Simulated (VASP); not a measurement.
# CrGaO3 (R32) in VASP: single point with PBE+U

Aim: the single point of CrGaO3 with PBE+U.

Program: VASP 6.6.1. These are calculated values, not measurements. Logs are shortened: lines on timing, memory, paths and dates and some standing lists are left out, and cuts for length are marked.

## (1) The cell of the first run

The structure is trigonal, space group R32 (No. 155). Conventional cell: a = 4.945 Å, b = 4.945 Å, c = 13.560 Å, α = 90.00°, β = 90.00°, γ = 120.00°. Within 2.7 Å of Ga (site symmetry 3) lie 6 O at 1.96 to 2.01 Å and 1 Ga at 2.64 Å. Cr (site symmetry 3) has 6 O at 1.96 to 2.01 Å and 1 Cr at 2.64 Å within 2.7 Å. O (site symmetry 2) has 2 Cr at 1.96 Å and 2 Ga at 2.01 Å and 12 O at 2.62 to 2.98 Å within 3.0 Å. O (site symmetry 2) has 2 Ga at 1.96 Å and 2 Cr at 2.01 Å and 12 O at 2.62 to 2.98 Å within 3.0 Å.

## (2) Single point, PBE+U, collinear spin, ferromagnetic start

Input file INCAR:

```
SYSTEM = CrGaO3
PREC = Accurate ; ENCUT = 520
EDIFF = 1E-6 ; ISMEAR = 0
SIGMA = 0.1 ; LREAL = .FALSE.
LASPH = .TRUE. ; NELM = 150
ALGO = Normal ; ISIF = 2
LWAVE = .FALSE. ; LCHARG = .TRUE.
ISPIN = 2 ; MAGMOM = 0 0 3 3 0 0 0 0 0 0
LORBIT = 11 ; LMAXMIX = 4
LDAU = .TRUE. ; LDAUTYPE = 2
LDAUL = -1 2 -1 ; LDAUU = 0 3.7 0
LDAUJ = 0 0 0 ; LDAUPRINT = 1
GGA = PE ; LELF = .TRUE.
LVHAR = .TRUE. ; NBANDS = 58
```

Input file KPOINTS:

```
regular mesh
0
G
  6 6 6
  0 0 0
```

Input file POSCAR:

```
CrGaO3
1.0
    2.4726628900      1.4275925900      4.5200962700
   -2.4726628900      1.4275925900      4.5200962700
    0.0000000000     -2.8551851700      4.5200962700
Ga Cr O
2 2 6
Direct
    0.3474800000      0.3474800000      0.3474800000
    0.1525200000      0.1525200000      0.1525200000
    0.6525200000      0.6525200000      0.6525200000
    0.8474800000      0.8474800000      0.8474800000
    0.5558000000      0.9442000000      0.2500000000
    0.2500000000      0.5558000000      0.9442000000
    0.9442000000      0.2500000000      0.5558000000
    0.4442000000      0.0558000000      0.7500000000
    0.7500000000      0.4442000000      0.0558000000
    0.0558000000      0.7500000000      0.4442000000
```

Potentials or basis: VASP PAW PBE potentials, release 64 (Ga_d, Cr_pv, O).

On the command line:

```
cat potpaw_PBE.64/Ga_d/POTCAR potpaw_PBE.64/Cr_pv/POTCAR potpaw_PBE.64/O/POTCAR > POTCAR
mpirun -np 1 vasp_std > vasp.out
```

OUTCAR:

```text
SYSTEM = CrGaO3
   PREC = Accurate
   ENCUT = 520
   EDIFF = 1E-6
   ISMEAR = 0
   LREAL = .FALSE.
   LASPH = .TRUE.
   NELM = 150
   ISIF = 2
   ISPIN = 2
   LORBIT = 11
   GGA = PE

 ion  position               nearest neighbor table
   1  0.347  0.347  0.347-  10 1.96   8 1.96   9 1.96   5 2.01   6 2.01   7 2.01   2 2.64   3 2.88
                             3 2.88   3 2.88
   2  0.153  0.153  0.153-   9 1.96   8 1.96  10 1.96   5 2.01   7 2.01   6 2.01   1 2.64   4 2.88
                             4 2.88   4 2.88
   3  0.653  0.653  0.653-   7 1.96   5 1.96   6 1.96   8 2.01   9 2.01  10 2.01   4 2.64   1 2.88
                             1 2.88   1 2.88
   4  0.847  0.847  0.847-   6 1.96   5 1.96   7 1.96   8 2.01  10 2.01   9 2.01   3 2.64   2 2.88
                             2 2.88   2 2.88
   5  0.556  0.944  0.250-   3 1.96   4 1.96   1 2.01   2 2.01
   6  0.250  0.556  0.944-   4 1.96   3 1.96   1 2.01   2 2.01
   7  0.944  0.250  0.556-   3 1.96   4 1.96   2 2.01   1 2.01
   8  0.444  0.056  0.750-   1 1.96   2 1.96   3 2.01   4 2.01
   9  0.750  0.444  0.056-   2 1.96   1 1.96   3 2.01   4 2.01
  10  0.056  0.750  0.444-   1 1.96   2 1.96   4 2.01   3 2.01

  LATTYP: Found a trigonal (rhomboedric) cell.
 ALAT       =     5.3463401183
 COS(alpha) =     0.5721942173

  Lattice vectors:

 A1 = (   2.4726628900,   1.4275925900,   4.5200962700)
 A2 = (  -2.4726628900,   1.4275925900,   4.5200962700)
 A3 = (   0.0000000000,  -2.8551851700,   4.5200962700)

Analysis of symmetry for initial positions (statically):
=====================================================================
 Subroutine PRICEL returns:
 Original cell was already a primitive cell.

 Routine SETGRP: Setting up the symmetry group for a
 trigonal (rhombohedral) supercell.

 Subroutine GETGRP returns: Found  6 space group operations
 (whereof  3 operations were pure point group operations)
 out of a pool of 12 trial point group operations.

The static configuration has the point symmetry C_3 .
 The point group associated with its full space group is D_3 .

Analysis of symmetry for dynamics (positions and initial velocities):
=====================================================================
 Subroutine PRICEL returns:
 Original cell was already a primitive cell.

 Routine SETGRP: Setting up the symmetry group for a
 trigonal (rhombohedral) supercell.

 Subroutine GETGRP returns: Found  6 space group operations
 (whereof  3 operations were pure point group operations)
 out of a pool of 12 trial point group operations.

The dynamic configuration has the point symmetry C_3 .
 The point group associated with its full space group is D_3 .

Analysis of structural, dynamic, and magnetic symmetry:
=====================================================================
 Subroutine PRICEL returns:
 Original cell was already a primitive cell.

 Routine SETGRP: Setting up the symmetry group for a
 trigonal (rhombohedral) supercell.

 Subroutine GETGRP returns: Found  6 space group operations
 (whereof  3 operations were pure point group operations)
 out of a pool of 12 trial point group operations.

The overall configuration has the point symmetry C_3 .
 The point group associated with its full space group is D_3 .

 Subroutine INISYM returns: Found  6 space group operations
 (whereof  3 operations are pure point group operations),
 and found     1 'primitive' translations
[... 180 lines left out ...]
  o =  0.3098  v =  0.2900  0.2784 -0.0000 -0.7637  0.5051  0.0000  0.0000  0.0000  0.0000  0.0000      0.0000  0.0000  0.0000  0.0000  0.0000  0.0000  0.0000  0.0000  0.0000  0.0000
  o =  0.3098  v =  0.5051  0.7637 -0.0000  0.2784 -0.2900  0.0000  0.0000  0.0000  0.0000  0.0000      0.0000  0.0000  0.0000  0.0000  0.0000  0.0000  0.0000  0.0000  0.0000  0.0000
  o =  0.9492  v = -0.3509  0.3374 -0.0000  0.4747  0.7333  0.0000  0.0000  0.0000  0.0000  0.0000      0.0000  0.0000  0.0000  0.0000  0.0000  0.0000  0.0000  0.0000  0.0000  0.0000
  o =  0.9492  v =  0.7333 -0.4747 -0.0000  0.3374  0.3509  0.0000  0.0000  0.0000  0.0000  0.0000      0.0000  0.0000  0.0000  0.0000  0.0000  0.0000  0.0000  0.0000  0.0000  0.0000
  o =  0.9575  v = -0.0000  0.0000  1.0000  0.0000  0.0000  0.0000  0.0000  0.0000  0.0000  0.0000      0.0000  0.0000  0.0000  0.0000  0.0000  0.0000  0.0000  0.0000  0.0000  0.0000

atom =   4  type =  2  l = 2

 onsite density matrix

spin component  1

  0.7323  0.2983 -0.0000  0.0517 -0.0000
  0.2983  0.5267  0.0000 -0.0000  0.0517
 -0.0000  0.0000  0.9575 -0.0000  0.0000
  0.0517 -0.0000 -0.0000  0.5267 -0.2983
 -0.0000  0.0517  0.0000 -0.2983  0.7323

spin component  2

  0.1060 -0.0796  0.0000 -0.0141  0.0000
 -0.0796  0.1587 -0.0000 -0.0000 -0.0141
  0.0000 -0.0000  0.0562  0.0000  0.0000
 -0.0141 -0.0000  0.0000  0.1587  0.0796
  0.0000 -0.0141  0.0000  0.0796  0.1060

 occupancies and eigenvectors

  o =  0.0473  v =  0.0000  0.0000  0.0000  0.0000  0.0000  0.3458  0.3395 -0.0000 -0.4793  0.7318      0.0000  0.0000  0.0000  0.0000  0.0000  0.0000  0.0000  0.0000  0.0000  0.0000
  o =  0.0473  v =  0.0000  0.0000  0.0000  0.0000  0.0000  0.7318  0.4793  0.0000  0.3395 -0.3458      0.0000  0.0000  0.0000  0.0000  0.0000  0.0000  0.0000  0.0000  0.0000  0.0000
  o =  0.0562  v =  0.0000  0.0000  0.0000  0.0000  0.0000  0.0000  0.0000  1.0000 -0.0000  0.0000      0.0000  0.0000  0.0000  0.0000  0.0000  0.0000  0.0000  0.0000  0.0000  0.0000
  o =  0.2174  v =  0.0000  0.0000  0.0000  0.0000  0.0000  0.2950 -0.2786 -0.0000 -0.7599 -0.5078      0.0000  0.0000  0.0000  0.0000  0.0000  0.0000  0.0000  0.0000  0.0000  0.0000
  o =  0.2174  v =  0.0000  0.0000  0.0000  0.0000  0.0000 -0.5078  0.7599 -0.0000 -0.2786 -0.2950      0.0000  0.0000  0.0000  0.0000  0.0000  0.0000  0.0000  0.0000  0.0000  0.0000
  o =  0.3098  v =  0.2900 -0.2784  0.0000 -0.7637 -0.5051  0.0000  0.0000  0.0000  0.0000  0.0000      0.0000  0.0000  0.0000  0.0000  0.0000  0.0000  0.0000  0.0000  0.0000  0.0000
  o =  0.3098  v =  0.5051 -0.7637  0.0000  0.2784  0.2900  0.0000  0.0000  0.0000  0.0000  0.0000      0.0000  0.0000  0.0000  0.0000  0.0000  0.0000  0.0000  0.0000  0.0000  0.0000
  o =  0.9492  v = -0.3509 -0.3374  0.0000  0.4747 -0.7333  0.0000  0.0000  0.0000  0.0000  0.0000      0.0000  0.0000  0.0000  0.0000  0.0000  0.0000  0.0000  0.0000  0.0000  0.0000
  o =  0.9492  v =  0.7333  0.4747  0.0000  0.3374 -0.3509  0.0000  0.0000  0.0000  0.0000  0.0000      0.0000  0.0000  0.0000  0.0000  0.0000  0.0000  0.0000  0.0000  0.0000  0.0000
  o =  0.9575  v =  0.0000  0.0000  1.0000 -0.0000  0.0000  0.0000  0.0000  0.0000  0.0000  0.0000      0.0000  0.0000  0.0000  0.0000  0.0000  0.0000  0.0000  0.0000  0.0000  0.0000

 number of electron      85.9999996 magnetization       5.9999943

 Free energy of the ion-electron system (eV)
  ---------------------------------------------------
  ext. energy  EPLUGINS =         0.00000000
  ---------------------------------------------------
  free energy    TOTEN  =       -68.76627102 eV

  energy without entropy =      -68.76627102  energy(sigma->0) =      -68.76627102

 E-fermi :   6.2248     XC(G=0): -12.1654

 val. band max:        5.6317879378   @ k =  -0.3333   0.3333   0.0000
 cond. band min:       8.7217980168   @ k =   0.5000   0.5000   0.0000
 fundamental gap:      3.0900100790
 Fermi energy:         6.2248083869

 spin component 1

 k-point     1 :       0.0000    0.0000    0.0000
  band No.  band energies     occupation
      1     -37.9492      1.00000
      2     -37.8699      1.00000
      3     -37.8699      1.00000
      4     -37.8570      1.00000
      5     -37.8570      1.00000
      6     -37.7550      1.00000
[... 2777 lines left out ...]
     54      15.1403      0.00000
     55      15.9416      0.00000

 [... further k-points ...]

 [bands above 55 left out]

------------------------ aborting loop because EDIFF is reached ----------------------------------------

  FORCE on cell =-STRESS in cart. coord.  units (eV):
  Direction    XX          YY          ZZ          XY          YZ          ZX
  --------------------------------------------------------------------------------------
  -------------------------------------------------------------------------------------
  Total        9.1600317      9.1600317      9.9588248      0.0000000      0.0000000      0.0000000
  in kB      153.2990375    153.2990378    166.6673555      0.0000000      0.0000001      0.0000000
  external PRESSURE =     157.7551436 kB  Pullay stress =       0.0000000 kB

 VOLUME and BASIS-vectors are now :
 -----------------------------------------------------------------------------
  energy-cutoff  :      520.00
  volume of cell :       95.73
      direct lattice vectors                 reciprocal lattice vectors
     2.472662890  1.427592590  4.520096270     0.202211147  0.116746660  0.073744742
    -2.472662890  1.427592590  4.520096270    -0.202211147  0.116746660  0.073744742
     0.000000000 -2.855185170  4.520096270     0.000000000 -0.233493320  0.073744742

 POSITION                                       TOTAL-FORCE (eV/Angst)
 -----------------------------------------------------------------------------------
      0.00000      0.00000      4.71193        -0.000000      0.000000      1.322629
      0.00000      0.00000      2.06822        -0.000000     -0.000000     -1.322629
      0.00000      0.00000      8.84836        -0.000000     -0.000000     -0.691472
      0.00000      0.00000     11.49207        -0.000000      0.000000      0.691472
     -0.96038      1.42759      7.91017        -0.030631      0.000000      0.000000
     -0.75614     -1.54551      7.91017         0.015315     -0.026527      0.000000
      1.71652      0.11792      7.91017         0.015315      0.026527      0.000000
      0.96038     -1.42759      5.65012        -0.307442      0.000000      0.000000
      0.75614      1.54551      5.65012         0.153721     -0.266253      0.000000
     -1.71652     -0.11792      5.65012         0.153721      0.266253      0.000000
 -----------------------------------------------------------------------------------
    total drift:                                0.000000     -0.000000      0.000000

  FREE ENERGIE OF THE ION-ELECTRON SYSTEM (eV)
  ---------------------------------------------------
  free  energy   TOTEN  =       -68.7662710150 eV

  energy  without entropy=      -68.7662710150  energy(sigma->0) =      -68.76627102

 total charge

# of ion       s       p       d       tot
------------------------------------------
    1        0.673   0.750  10.278  11.701
    2        0.673   0.750  10.278  11.701
    3        0.309   6.370   4.029  10.708
    4        0.309   6.370   4.029  10.708
    5        1.559   3.536   0.000   5.095
    6        1.559   3.536   0.000   5.095
    7        1.559   3.536   0.000   5.095
    8        1.555   3.532   0.000   5.087
    9        1.555   3.532   0.000   5.087
   10        1.555   3.532   0.000   5.087
--------------------------------------------------
tot         11.306  35.443  28.613  75.363

 magnetization (x)

# of ion       s       p       d       tot
------------------------------------------
    1        0.016   0.006   0.003   0.026
    2        0.016   0.006   0.003   0.026
    3        0.022   0.031   2.884   2.937
    4        0.022   0.031   2.884   2.937
    5       -0.003  -0.014   0.000  -0.017
    6       -0.003  -0.014   0.000  -0.017
    7       -0.003  -0.014   0.000  -0.017
    8       -0.001  -0.020   0.000  -0.021
    9       -0.001  -0.020   0.000  -0.021
   10       -0.001  -0.020   0.000  -0.021
--------------------------------------------------
tot          0.068  -0.029   5.774   5.813
```

Run time: 7.9 min. Hardware: 1 thread of Intel Xeon Platinum 8259CL at 2.50GHz (Skylake/Cascade Lake), shared host; peak memory 0.45 GiB.

What came out:

* Free energy: -68.7663 eV
* Pressure: 15.8 GPa
* Largest force: 1.323 eV/Å
* Band gap on the k mesh: 3.09 eV (least direct gap 3.14 eV)
* Net moment: 6.00 μB per cell
* Site moments: Ga +0.03; Cr +2.94; O -0.02 μB
* Valence electrons inside the program's atomic spheres: Ga 11.70; Cr 10.71; O 5.09

Forces on the atoms (eV/Å):
```
Ga   0.000  0.000  1.323
Ga   0.000  0.000 -1.323
Cr   0.000  0.000 -0.691
Cr   0.000  0.000  0.691
O   -0.031  0.000  0.000
O    0.015 -0.027  0.000
O    0.015  0.027  0.000
O   -0.307  0.000  0.000
O    0.154 -0.266  0.000
O    0.154  0.266  0.000
```

Stress tensor (GPa, compression positive):
```
15.33  0.00  0.00
 0.00 15.33  0.00
 0.00  0.00 16.67
```

Eigenvalues of the final occupation matrices:
```csv
site,spin,trace,eigenvalues
site 3 d,1,3.48,0.31 0.31 0.95 0.95 0.96
site 3 d,2,0.59,0.05 0.05 0.06 0.22 0.22
site 4 d,1,3.48,0.31 0.31 0.95 0.95 0.96
site 4 d,2,0.59,0.05 0.05 0.06 0.22 0.22
```

Caveat: the cell stands under pressure; the run started ferromagnetic, and an antiferromagnetic order may lie lower in energy; forces of over 1 eV/Å act on the atoms, so gaps and moduli don't describe the material at rest.
